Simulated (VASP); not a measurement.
A run of VASP 6.6.1 is set up as follows.

POSCAR

```
FeO
1.0
    0.0000000000      2.1113998987      2.1113998987
    2.1113998987      0.0000000000      2.1113998987
    2.1113998987      2.1113998987      0.0000000000
Fe O
1 1
Direct
    0.0000000000      0.0000000000      0.0000000000
    0.5000000000      0.5000000000      0.5000000000
```

INCAR.step1

```
PREC = Accurate
ENCUT = 520
EDIFF = 1E-5
ISMEAR = -1
SIGMA = 0.05
LREAL = F
LASPH = T
NELM = 150
ALGO = Normal
ISIF = 2
LWAVE = T
LCHARG = F
ISPIN = 2
MAGMOM = 3 0
LORBIT = 11
LMAXMIX = 4
NBANDS = 18
GGA = PE
```

The input INCAR.step2:

```
PREC = Accurate
ENCUT = 520
EDIFF = 1E-6
ISMEAR = -1
SIGMA = 0.05
LREAL = F
LASPH = T
NELM = 150
ALGO = Normal
ISIF = 2
LWAVE = F
LCHARG = F
ISPIN = 2
MAGMOM = 3 0
LORBIT = 11
LMAXMIX = 4
METAGGA = R2SCAN
LHFCALC = T
AEXX = 0.1
LMIXTAU = T
PRECFOCK = Normal
NBANDS = 18
ISTART = 1
```

File KPOINTS:

```
regular mesh
0
Gamma
  6 6 6
```

Potentials or basis: VASP PAW PBE potentials, release 64 (Fe, O).

The run is started by

```console
$ cat potpaw_PBE.64/Fe/POTCAR potpaw_PBE.64/O/POTCAR > POTCAR
$ cp INCAR.step1 INCAR
$ mpirun -np 1 vasp_std > vasp.out
$ cp INCAR.step2 INCAR
$ mpirun -np 1 vasp_std > vasp.out
```

Estimate the site moments.

Fe +3.70; O +0.28 μB.

Predict the net moment.

4.00 μB per cell.

Predict the pressure.

5.1 GPa.

Caveat: the k points lie up to 0.43 Å⁻¹ apart, too coarse for converged energies and pressures of a metal; the PAW data sets were made with another functional, which shifts forces and pressure a little; a cell with one magnetic atom can't hold antiferromagnetic order, which such compounds often take.

Run time: the r2SCANh single point behind this (2 atoms in its input) took 84 min (wall time) on one MPI rank of Intel Xeon Platinum 8259CL (Skylake/Cascade Lake). The host was shared with other jobs.
